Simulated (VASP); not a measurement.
# V (P-1) in VASP: single point with r2SCAN

Aim: the single point of V with r2SCAN.

All numbers are computed with VASP 6.6.1; they aren't measurements. Logs are shortened: lines on timing, memory, paths and dates and some standing lists are left out, and cuts for length are marked.

### Step 1. The cell of the first run

The typed cell holds 1 atom: a = 2.773 Å, b = 2.725 Å, c = 2.798 Å, α = 60.68°, β = 60.30°, γ = 60.99°.

### Step 2. Single point, r2SCAN

Contents of POSCAR:

```
V
1.0
   -0.0230560000      1.9833010000      1.9374290000
    1.9354990000     -0.0033700000      1.9177420000
    1.9640890000      1.9922040000     -0.0319600000
V
1
Direct
    0.0305030000      0.9809440000      0.0178600000
```

Contents of INCAR.step1:

```
SYSTEM = V
ALGO = Normal
EDIFF = 1E-5
ENCUT = 550
GGA = PE
GGA_COMPAT = .False.
ISMEAR = -1
LASPH = .True.
LCHARG = .False.
LREAL = .False.
LWAVE = .True.
NBANDS = 12
NELM = 120
PREC = Accurate
SIGMA = 0.1027
```

Contents of INCAR.step2:

```
SYSTEM = V
ALGO = Normal
EDIFF = 1E-6
ENCUT = 550
GGA_COMPAT = .False.
ISIF = 2
ISMEAR = -1
ISTART = 1
LASPH = .True.
LCHARG = .False.
LMIXTAU = .True.
LREAL = .False.
LWAVE = .False.
METAGGA = R2SCAN
NBANDS = 12
NELM = 120
PREC = Accurate
SIGMA = 0.1027
```

Contents of KPOINTS:

```
Automatic mesh
0
Gamma
  8 8 8
  0.5 0 0
```

Potentials or basis: VASP PAW PBE potentials, release 64 (V_sv).

The run is started by

```console
$ cat potpaw_PBE.64/V_sv/POTCAR > POTCAR
$ cp INCAR.step1 INCAR
$ mpirun -np 1 vasp_std > vasp.out
$ cp INCAR.step2 INCAR
$ mpirun -np 1 vasp_std > vasp.out
```

OUTCAR:

```text
SYSTEM = V
   EDIFF = 1E-6
   ENCUT = 550
   ISIF = 2
   ISMEAR = -1
   ISTART = 1
   LASPH = .True.
   LREAL = .False.
   METAGGA = R2SCAN
   NELM = 120
   PREC = Accurate

 ion  position               nearest neighbor table
   1  0.031  0.981  0.018-

  LATTYP: Found a triclinic cell.
 ALAT       =     4.7672353120
 B/A-ratio  =     0.5715438147
 C/A-ratio  =     0.5868672672
 COS(alpha) =     0.0090919176
 COS(beta)  =     0.2985819301
 COS(gamma) =     0.8609934426

  Lattice vectors:

 A1 = (  -3.8940540000,   1.9900410000,  -1.8980550000)
 A2 = (  -1.9354990000,   0.0033700000,  -1.9177420000)
 A3 = (  -1.9871450000,  -0.0089030000,   1.9693890000)

Analysis of symmetry for initial positions (statically):
=====================================================================
 Subroutine PRICEL returns:
 Original cell was already a primitive cell.

 Routine SETGRP: Setting up the symmetry group for a
 triclinic supercell.

 Subroutine GETGRP returns: Found  2 space group operations
 (whereof  1 operations were pure point group operations)
 out of a pool of  2 trial point group operations.

The static configuration has the point symmetry C_1 .
 The point group associated with its full space group is S_2 .

Analysis of symmetry for dynamics (positions and initial velocities):
=====================================================================
 Subroutine PRICEL returns:
 Original cell was already a primitive cell.

 Routine SETGRP: Setting up the symmetry group for a
 triclinic supercell.

 Subroutine GETGRP returns: Found  2 space group operations
 (whereof  1 operations were pure point group operations)
 out of a pool of  2 trial point group operations.

The dynamic configuration has the point symmetry C_1 .
 The point group associated with its full space group is S_2 .

 Subroutine INISYM returns: Found  2 space group operations
 (whereof  1 operations are pure point group operations),
 and found     1 'primitive' translations

----------------------------------------------------------------------------------------

                                     Primitive cell

  volume of cell :      15.1645

  direct lattice vectors                    reciprocal lattice vectors
    -0.023056000  1.983301000  1.937429000    -0.251932606  0.252463382  0.254708980
     1.935499000 -0.003370000  1.917742000     0.258705971 -0.250885457  0.259904287
     1.964089000  1.992204000 -0.031960000     0.251244365  0.250197087 -0.253131053

  length of vectors
     2.772660377  2.724683856  2.797774798     0.438274414  0.444322552  0.435657714

  position of ions in fractional coordinates (direct lattice)
     0.030503000  0.980944000  0.017860000

  ion indices of the primitive-cell ions
   primitive index   ion index
                 1           1

----------------------------------------------------------------------------------------

 KPOINTS: Automatic mesh

Automatic generation of k-mesh.
 Grid dimensions read from file:
 generate k-points for:    8    8    8

 Generating k-lattice:

  Cartesian coordinates                     Fractional coordinates (reciprocal lattice)
    -0.031491576  0.031557923  0.031838622     0.125000000  0.000000000  0.000000000
     0.032338246 -0.031360682  0.032488036    -0.000000000  0.125000000 -0.000000000
     0.031405546  0.031274636 -0.031641382     0.000000000  0.000000000  0.125000000

  Length of vectors
     0.054784302  0.055540319  0.054457214

  Shift w.r.t. Gamma in fractional coordinates (k-lattice)
     0.500000000  0.000000000  0.000000000

 Subroutine IBZKPT returns following result:
 ===========================================

 Found    256 irreducible k-points:

 Following reciprocal coordinates:
            Coordinates               Weight
  0.062500  0.000000 -0.000000      2.000000
  0.187500  0.000000 -0.000000      2.000000
  0.312500  0.000000 -0.000000      2.000000
  0.437500  0.000000 -0.000000      2.000000
  0.062500  0.125000 -0.000000      2.000000
  0.187500  0.125000 -0.000000      2.000000
[... 16 lines left out ...]
  0.312500  0.375000 -0.000000      2.000000
  0.437500  0.375000 -0.000000      2.000000
 [... further k-points ...]
   k-points           NKPTS =    256   k-points in BZ     NKDIM =    256   number of bands    NBANDS=     12
   number of dos      NEDOS =    301   number of ions     NIONS =      1
   total plane-waves  NPLWV =  13824
   dimension x,y,z NGX =    24 NGY =   24 NGZ =   24
   dimension x,y,z NGXF=    48 NGYF=   48 NGZF=   48
   ions per type =               1
   NGX,Y,Z   is equivalent  to a cutoff of  14.39, 14.64, 14.26 a.u.
   NGXF,Y,Z  is equivalent  to a cutoff of  28.78, 29.29, 28.52 a.u.
 SYSTEM =  V
   PREC   = accura    normal or accurate (medium, high low for compatibility)
   ISTART =      1    job   : 0-new  1-cont  2-samecut
   ICHARG =      0    charge: 1-file 2-atom 10-const
   ISPIN  =      1    spin polarized calculation?
   LNONCOLLINEAR =      F non collinear calculations
   LSORBIT =      F    spin-orbit coupling
   LASPH  =      T    aspherical Exc in radial PAW
   ENCUT  =  550.0 eV  40.42 Ry    6.36 a.u.   5.30  5.21  5.35*2*pi/ulx,y,z
   NELM   =    120;   NELMIN=  2; NELMDL=  0     # of ELM steps
   EDIFF  = 0.1E-05   stopping-criterion for ELM
   LREAL  =      F    real-space projection
   EDIFFG = 0.1E-04   stopping-criterion for IOM
   NSW    =      0    number of steps for IOM
   IBRION =     -1    ionic relax: 0-MD 1-quasi-New 2-CG
   NFREE  =      0    steps in history (QN), initial steepest desc. (CG)
   ISIF   =      2    stress and relaxation
   ISYM   =      2    0-nonsym 1-usesym 2-fastsym
   POTIM  = 0.5000    time-step for ionic-motion
   TEBEG  =    0.0;   TEEND  =   0.0 temperature during run
   PSTRESS=    0.0 pullay stress
   NELECT =      13.0000    total number of electrons
   NUPDOWN=      -1.0000    fix difference up-down
   EMIN   =  10.00;   EMAX   =-10.00  energy-range for DOS
   EFERMI =   0.00;   METHOD = LEGACY
   ISMEAR =    -1;   SIGMA  =   0.10  broadening in eV -4-tet -1-fermi 0-gaus
   EFERMI_NEDOS =   21; number of points for ismear=-14 and -15
   IALGO  =     38    algorithm
   IMIX   =      4    mixing-type and parameters
     AMIX     =   0.40;   BMIX     =  1.00
     AMIX_MAG =   1.60;   BMIX_MAG =  1.00
  volume/ion in A,a.u.               =      15.16       102.33
  Fermi-wavevector in a.u.,A,eV,Ry     =   1.555178  2.938861 32.906768  2.418579
  Thomas-Fermi vector in A             =   2.659157
   LORBIT       =      0    0 simple, 1 ext, 2 COOP (PROOUT), +10 PAW based schemes
   METAGGA = R2SCAN    functional components
   LHFCALC =     F    Hartree Fock is set to
   AEXX    =    0.0000 exact exchange contribution
   IVDW    =     0    specifies the selected vdW correction
   LEPSILON=     F    determine dielectric tensor
   LRPA    =     F    only Hartree local field effects (RPA)
 non-spin polarized calculation
  energy-cutoff  :      550.00
  volume of cell :       15.16
 maximum number of plane-waves:       457
 NGX is ok and might be reduce to    24

 number of electron      13.0000000 magnetization

 Free energy of the ion-electron system (eV)
  ---------------------------------------------------
  ext. energy  EPLUGINS =         0.00000000
  ---------------------------------------------------
  free energy    TOTEN  =       -13.84904021 eV

  energy without entropy =      -13.78890288  energy(sigma->0) =      -13.81897154

 E-fermi :   8.5524     XC(G=0): -13.3645

 val. band max:        8.5397029675   @ k =   0.4375   0.0000  -0.0000
 cond. band min:       8.5534101334   @ k =  -0.4375   0.5000   0.3750
 fundamental gap:      0.0137071659
 Fermi energy:         8.5524293106

 k-point     1 :       0.0625    0.0000   -0.0000
  band No.  band energies     occupation
      1     -58.2456      2.00000
      2     -30.6109      2.00000
      3     -30.5781      2.00000
      4     -30.5398      2.00000
      5       1.6232      2.00000
      6       8.5854      0.84076
      7       8.6330      0.62657
      8       9.0077      0.02347
      9      10.3797      0.00000
     10      10.5791      0.00000
     11      26.2313      0.00000
     12      29.9795      0.00000

 k-point     2 :       0.1875    0.0000   -0.0000
  band No.  band energies     occupation
      1     -58.2146      2.00000
      2     -30.7797      2.00000
      3     -30.6030      2.00000
      4     -30.5609      2.00000
      5       2.6650      2.00000
      6       8.1545      1.95931
      7       8.8230      0.13386
      8       9.2454      0.00234
      9      10.3521      0.00000
     10      10.5081      0.00000
     11      24.5975      0.00000
     12      27.4113      0.00000

 k-point     3 :       0.3125    0.0000   -0.0000
  band No.  band energies     occupation
      1     -58.1705      2.00000
      2     -31.0180      2.00000
      3     -30.6339      2.00000
      4     -30.5904      2.00000
      5       4.2648      2.00000
      6       7.9072      1.99627
      7       8.7410      0.27501
      8       9.2038      0.00351
      9      10.7780      0.00000
     10      10.8897      0.00000
     11      20.5303      0.00000
     12      26.4514      0.00000
[... 286 lines left out ...]
 k-point    23 :       0.3125    0.3750   -0.0000
  band No.  band energies     occupation
      1     -58.1210      2.00000
      2     -31.0444      2.00000
      3     -30.7610      2.00000
      4     -30.7449      2.00000
      5       5.2978      2.00000
      6       6.6477      2.00000
      7       9.4264      0.00040
      8      10.5906      0.00000
      9      11.0207      0.00000
     10      11.3444      0.00000
     11      22.9196      0.00000
     12      23.6623      0.00000

 k-point    24 :       0.4375    0.3750   -0.0000
  band No.  band energies     occupation
      1     -58.1002      2.00000
      2     -31.1112      2.00000
      3     -30.7957      2.00000
      4     -30.7763      2.00000
      5       5.4746      2.00000
      6       6.3318      2.00000
      7      10.1670      0.00000
      8      11.1056      0.00000
      9      11.4789      0.00000
     10      11.8052      0.00000
     11      21.4327      0.00000
     12      21.9860      0.00000

 [... further k-points ...]

------------------------ aborting loop because EDIFF is reached ----------------------------------------

  FORCE on cell =-STRESS in cart. coord.  units (eV):
  Direction    XX          YY          ZZ          XY          YZ          ZX
  --------------------------------------------------------------------------------------
  -------------------------------------------------------------------------------------
  Total       -1.4393954     -1.1961313     -1.5987605     -0.0164792      0.0309209      0.0262417
  in kB     -152.0769252   -126.3752588   -168.9143769     -1.7410837      3.2668944      2.7725203
  external PRESSURE =    -149.1221870 kB  Pullay stress =       0.0000000 kB

 VOLUME and BASIS-vectors are now :
 -----------------------------------------------------------------------------
  energy-cutoff  :      550.00
  volume of cell :       15.16
      direct lattice vectors                 reciprocal lattice vectors
    -0.023056000  1.983301000  1.937429000    -0.251932606  0.252463382  0.254708980
     1.935499000 -0.003370000  1.917742000     0.258705971 -0.250885457  0.259904287
     1.964089000  1.992204000 -0.031960000     0.251244365  0.250197087 -0.253131053

 POSITION                                       TOTAL-FORCE (eV/Angst)
 -----------------------------------------------------------------------------------
      1.93299      0.09277      1.93972         0.000000     -0.000000      0.000000
 -----------------------------------------------------------------------------------
    total drift:                               -0.000003      0.000005      0.000007

  FREE ENERGIE OF THE ION-ELECTRON SYSTEM (eV)
  ---------------------------------------------------
  free  energy   TOTEN  =       -13.8490402121 eV

  energy  without entropy=      -13.7889028759  energy(sigma->0) =      -13.81897154
```

Run time: 100 s. Hardware: 1 thread of Intel Xeon 8481C, shared host; peak memory 0.18 GiB.

What came out:

```
Free energy            : -13.8490 eV
Pressure               : -14.9 GPa
Band gap on the k mesh : zero (an odd number of electrons rules out a gap without spin polarisation)
```

Stress tensor (GPa, compression positive):
```
-15.21  -0.17   0.28
 -0.17 -12.64   0.33
  0.28   0.33 -16.89
```

Levels at points of the mesh, in eV from the Fermi level:
```csv
k point,band 4,band 5,band 6,band 7,band 8,band 9
"(0.06, 0.00, 0.00)",-39.09,-6.93,0.03,0.08,0.46,1.83
```

Caveat: the cell stands under tension; the PAW data sets were made with another functional, which shifts forces and pressure a little.
